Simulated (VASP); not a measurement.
# Bi (Fm-3m) in VASP: notebook

Runs on Bi. Level: PBE. Tasks: electric field gradients, density of states.

All numbers are computed with VASP 6.6.1; they aren't measurements. Logs are shortened: lines on timing, memory, paths and dates and some standing lists are left out, and cuts for length are marked.

## 1. The cell of the first run

The structure is cubic, space group Fm-3m (No. 225). Conventional cell: a = 5.071 Å, b = 5.071 Å, c = 5.071 Å, α = 90.00°, β = 90.00°, γ = 90.00°. Within 4.7 Å of Bi (site symmetry m-3m) lie 12 Bi at 3.59 Å.

## 2. Electric field gradients, PBE (volume scaled by 1.025)

INCAR

```
PREC     = Accurate       # precision mode
ENCUT    = 520            # plane-wave cutoff, eV
EDIFF    = 1E-8           # SCF threshold, eV
ISMEAR   = -1             # smearing method
SIGMA    = 0.05           # smearing width, eV
LREAL    = F              # projectors in reciprocal space
LASPH    = T              # aspherical terms in the spheres
NELM     = 100            # most SCF steps
ALGO     = Normal         # electronic algorithm
ISIF     = 2              # what is computed and relaxed
LWAVE    = F              # write WAVECAR
LCHARG   = F              # write CHGCAR
GGA      = PE             # functional
LEFG     = T            
NBANDS   = 14             # bands
```

KPOINTS

```
regular mesh
0
Gamma
  16 16 16
```

POSCAR

```
Bi
1.0
    0.0000000000      2.5354329376      2.5354329376
    2.5354329376      0.0000000000      2.5354329376
    2.5354329376      2.5354329376      0.0000000000
Bi
1
Direct
    0.0000000000      0.0000000000      0.0000000000
```

Potentials or basis: VASP PAW PBE potentials, release 64 (Bi_d).

The run is started by

```
> cat potpaw_PBE.64/Bi_d/POTCAR > POTCAR
> mpirun -np 1 vasp_std > vasp.out
```

OUTCAR:

```text
PREC = Accurate
   ENCUT = 520
   EDIFF = 1E-8
   ISMEAR = -1
   LREAL = F
   LASPH = T
   NELM = 100
   ISIF = 2
   GGA = PE

 ion  position               nearest neighbor table
   1  0.000  0.000  0.000-

  LATTYP: Found a face centered cubic cell.
 ALAT       =     5.0708658752

  Lattice vectors:

 A1 = (   0.0000000000,   2.5354329376,   2.5354329376)
 A2 = (   2.5354329376,   0.0000000000,   2.5354329376)
 A3 = (   2.5354329376,   2.5354329376,   0.0000000000)

Analysis of symmetry for initial positions (statically):
=====================================================================
 Subroutine PRICEL returns:
 Original cell was already a primitive cell.

 Routine SETGRP: Setting up the symmetry group for a
 face centered cubic supercell.

 Subroutine GETGRP returns: Found 48 space group operations
 (whereof 48 operations were pure point group operations)
 out of a pool of 48 trial point group operations.

The static configuration has the point symmetry O_h .

Analysis of symmetry for dynamics (positions and initial velocities):
=====================================================================
 Subroutine PRICEL returns:
 Original cell was already a primitive cell.

 Routine SETGRP: Setting up the symmetry group for a
 face centered cubic supercell.

 Subroutine GETGRP returns: Found 48 space group operations
 (whereof 48 operations were pure point group operations)
 out of a pool of 48 trial point group operations.

The dynamic configuration has the point symmetry O_h .

 Subroutine INISYM returns: Found 48 space group operations
 (whereof 48 operations are pure point group operations),
 and found     1 'primitive' translations

----------------------------------------------------------------------------------------

                                     Primitive cell

  volume of cell :      32.5977

  direct lattice vectors                    reciprocal lattice vectors
     0.000000000  2.535432938  2.535432938    -0.197204979  0.197204979  0.197204979
     2.535432938  0.000000000  2.535432938     0.197204979 -0.197204979  0.197204979
     2.535432938  2.535432938  0.000000000     0.197204979  0.197204979 -0.197204979

  length of vectors
     3.585643647  3.585643647  3.585643647     0.341569044  0.341569044  0.341569044

  position of ions in fractional coordinates (direct lattice)
     0.000000000  0.000000000  0.000000000

  ion indices of the primitive-cell ions
   primitive index   ion index
                 1           1

----------------------------------------------------------------------------------------

 KPOINTS: regular mesh

Automatic generation of k-mesh.
 Grid dimensions read from file:
 generate k-points for:   16   16   16

 Generating k-lattice:

  Cartesian coordinates                     Fractional coordinates (reciprocal lattice)
    -0.012325311  0.012325311  0.012325311     0.062500000  0.000000000  0.000000000
     0.012325311 -0.012325311  0.012325311     0.000000000  0.062500000  0.000000000
     0.012325311  0.012325311 -0.012325311     0.000000000  0.000000000  0.062500000

  Length of vectors
     0.021348065  0.021348065  0.021348065

  Shift w.r.t. Gamma in fractional coordinates (k-lattice)
     0.000000000  0.000000000  0.000000000

 Subroutine IBZKPT returns following result:
 ===========================================

 Found    145 irreducible k-points:

 Following reciprocal coordinates:
            Coordinates               Weight
  0.000000  0.000000  0.000000      1.000000
  0.062500  0.000000  0.000000      8.000000
  0.125000  0.000000  0.000000      8.000000
  0.187500  0.000000  0.000000      8.000000
  0.250000  0.000000  0.000000      8.000000
  0.312500  0.000000  0.000000      8.000000
[... 16 lines left out ...]
 -0.125000  0.062500  0.000000     24.000000
 -0.062500  0.062500  0.000000     12.000000
 [... further k-points ...]
   k-points           NKPTS =    145   k-points in BZ     NKDIM =    145   number of bands    NBANDS=     14
   number of dos      NEDOS =    301   number of ions     NIONS =      1
   total plane-waves  NPLWV =  21952
   dimension x,y,z NGX =    28 NGY =   28 NGZ =   28
   dimension x,y,z NGXF=    56 NGYF=   56 NGZF=   56
   ions per type =               1
   NGX,Y,Z   is equivalent  to a cutoff of  12.98, 12.98, 12.98 a.u.
   NGXF,Y,Z  is equivalent  to a cutoff of  25.96, 25.96, 25.96 a.u.
 SYSTEM =  unknown system
   PREC   = accura    normal or accurate (medium, high low for compatibility)
   ISTART =      0    job   : 0-new  1-cont  2-samecut
   ICHARG =      2    charge: 1-file 2-atom 10-const
   ISPIN  =      1    spin polarized calculation?
   LNONCOLLINEAR =      F non collinear calculations
   LSORBIT =      F    spin-orbit coupling
   LASPH  =      T    aspherical Exc in radial PAW
   ENCUT  =  520.0 eV  38.22 Ry    6.18 a.u.   6.67  6.67  6.67*2*pi/ulx,y,z
   NELM   =    100;   NELMIN=  2; NELMDL= -5     # of ELM steps
   EDIFF  = 0.1E-07   stopping-criterion for ELM
   LREAL  =      F    real-space projection
   EDIFFG = 0.1E-06   stopping-criterion for IOM
   NSW    =      0    number of steps for IOM
   IBRION =     -1    ionic relax: 0-MD 1-quasi-New 2-CG
   NFREE  =      0    steps in history (QN), initial steepest desc. (CG)
   ISIF   =      2    stress and relaxation
   ISYM   =      2    0-nonsym 1-usesym 2-fastsym
   POTIM  = 0.5000    time-step for ionic-motion
   TEBEG  =    0.0;   TEEND  =   0.0 temperature during run
   PSTRESS=    0.0 pullay stress
   NELECT =      15.0000    total number of electrons
   NUPDOWN=      -1.0000    fix difference up-down
   EMIN   =  10.00;   EMAX   =-10.00  energy-range for DOS
   EFERMI =   0.00;   METHOD = LEGACY
   ISMEAR =    -1;   SIGMA  =   0.05  broadening in eV -4-tet -1-fermi 0-gaus
   EFERMI_NEDOS =   21; number of points for ismear=-14 and -15
   IALGO  =     38    algorithm
   IMIX   =      4    mixing-type and parameters
     AMIX     =   0.40;   BMIX     =  1.00
     AMIX_MAG =   1.60;   BMIX_MAG =  1.00
  volume/ion in A,a.u.               =      32.60       219.98
  Fermi-wavevector in a.u.,A,eV,Ry     =   1.263891  2.388409 21.734242  1.597422
  Thomas-Fermi vector in A             =   2.397225
   LORBIT       =      0    0 simple, 1 ext, 2 COOP (PROOUT), +10 PAW based schemes
   GGA     = PE    functional components
   LHFCALC =     F    Hartree Fock is set to
   AEXX    =    0.0000 exact exchange contribution
   IVDW    =     0    specifies the selected vdW correction
   LEPSILON=     F    determine dielectric tensor
   LRPA    =     F    only Hartree local field effects (RPA)
 non-spin polarized calculation
  energy-cutoff  :      520.00
  volume of cell :       32.60
 maximum number of plane-waves:       901
   NGX = 13   NGY = 13   NGZ = 13

 number of electron      14.9999994 magnetization

 Free energy of the ion-electron system (eV)
  ---------------------------------------------------
  ext. energy  EPLUGINS =         0.00000000
  ---------------------------------------------------
  free energy    TOTEN  =        -3.70290113 eV

  energy without entropy =       -3.69548700  energy(sigma->0) =       -3.69919406

 E-fermi :   7.4709     XC(G=0): -10.0766

 val. band max:        7.4624292180   @ k =   0.4375   0.3125   0.1250
 cond. band min:       7.4916755302   @ k =  -0.4375   0.5000   0.0625
 fundamental gap:      0.0292463122
 Fermi energy:         7.4709006945

 k-point     1 :       0.0000    0.0000    0.0000
  band No.  band energies     occupation
      1     -15.6380      2.00000
      2     -15.6380      2.00000
      3     -15.6380      2.00000
      4     -15.5792      2.00000
      5     -15.5792      2.00000
      6      -5.8611      2.00000
      7      12.0741      0.00000
      8      12.0741      0.00000
      9      12.0741      0.00000
     10      15.7509      0.00000
     11      16.5229      0.00000
     12      18.0030      0.00000
     13      18.0030      0.00000
     14      18.0030      0.00000

 k-point     2 :       0.0625    0.0000    0.0000
  band No.  band energies     occupation
      1     -15.6375      2.00000
      2     -15.6354      2.00000
      3     -15.6354      2.00000
      4     -15.5792      2.00000
      5     -15.5792      2.00000
      6      -5.7976      2.00000
      7      11.2722      0.00000
      8      11.9986      0.00000
      9      11.9986      0.00000
     10      15.9849      0.00000
[... 362 lines left out ...]
 k-point    24 :      -0.0625    0.0625    0.0000
  band No.  band energies     occupation
      1     -15.6380      2.00000
      2     -15.6324      2.00000
      3     -15.6291      2.00000
      4     -15.5816      2.00000
      5     -15.5764      2.00000
      6      -5.6921      2.00000
      7      10.4907      0.00000
      8      11.4141      0.00000
      9      12.0901      0.00000
     10      15.9415      0.00000
     11      16.6607      0.00000
     12      18.1110      0.00000
     13      18.8832      0.00000
     14      19.6840      0.00000

 [... further k-points ...]

------------------------ aborting loop because EDIFF is reached ----------------------------------------

  FORCE on cell =-STRESS in cart. coord.  units (eV):
  Direction    XX          YY          ZZ          XY          YZ          ZX
  --------------------------------------------------------------------------------------
  -------------------------------------------------------------------------------------
  Total       -0.2587651     -0.2587651     -0.2587651     -0.0000000      0.0000000     -0.0000000
  in kB      -12.7183257    -12.7183257    -12.7183257     -0.0000000      0.0000000     -0.0000000
  external PRESSURE =     -12.7183257 kB  Pullay stress =       0.0000000 kB

 VOLUME and BASIS-vectors are now :
 -----------------------------------------------------------------------------
  energy-cutoff  :      520.00
  volume of cell :       32.60
      direct lattice vectors                 reciprocal lattice vectors
     0.000000000  2.535432938  2.535432938    -0.197204979  0.197204979  0.197204979
     2.535432938  0.000000000  2.535432938     0.197204979 -0.197204979  0.197204979
     2.535432938  2.535432938  0.000000000     0.197204979  0.197204979 -0.197204979

 POSITION                                       TOTAL-FORCE (eV/Angst)
 -----------------------------------------------------------------------------------
      0.00000      0.00000      0.00000        -0.000000      0.000000      0.000000
 -----------------------------------------------------------------------------------
    total drift:                               -0.000000     -0.000000     -0.000000

  FREE ENERGIE OF THE ION-ELECTRON SYSTEM (eV)
  ---------------------------------------------------
  free  energy   TOTEN  =        -3.7029011278 eV

  energy  without entropy=       -3.6954869956  energy(sigma->0) =       -3.69919406

 Electric field gradients (V/A^2)
---------------------------------------------------------------------
 ion       V_xx      V_yy      V_zz      V_xy      V_xz      V_yz
---------------------------------------------------------------------
   1       0.000    -0.000    -0.000     0.001     0.001     0.001
---------------------------------------------------------------------

 Electric field gradients after diagonalization (V/A^2)
 (convention: |V_zz| > |V_xx| > |V_yy|)
----------------------------------------------------------------------
 ion       V_xx      V_yy      V_zz     asymmetry (V_yy - V_xx)/ V_zz
----------------------------------------------------------------------
   1      -0.001    -0.001     0.002       0.000
----------------------------------------------------------------------

           NMR quadrupolar parameters

 Cq : quadrupolar parameter    Cq=e*Q*V_zz/h
 eta: asymmetry parameters     (V_yy - V_xx)/ V_zz
 Q  : nuclear electric quadrupole moment in mb (millibarn)
----------------------------------------------------------------------
 ion       Cq(MHz)       eta       Q (mb)
----------------------------------------------------------------------
   1       0.000       0.000       1.000
----------------------------------------------------------------------
```

It took 25 s on 1 thread of Intel Xeon 6975P-C (Granite Rapids), shared host; peak memory 0.19 GiB.

What came out:

```yaml
Free_energy: -3.7029 eV
Pressure: -1.3 GPa
```

Caveat: without QUAD_EFG the Cq values of the log hold for a quadrupole moment of 1 mb, not for the nuclei; spin-orbit coupling is left out, which moves the levels of the heavy elements.

(Part 1 of 2 ends here.)
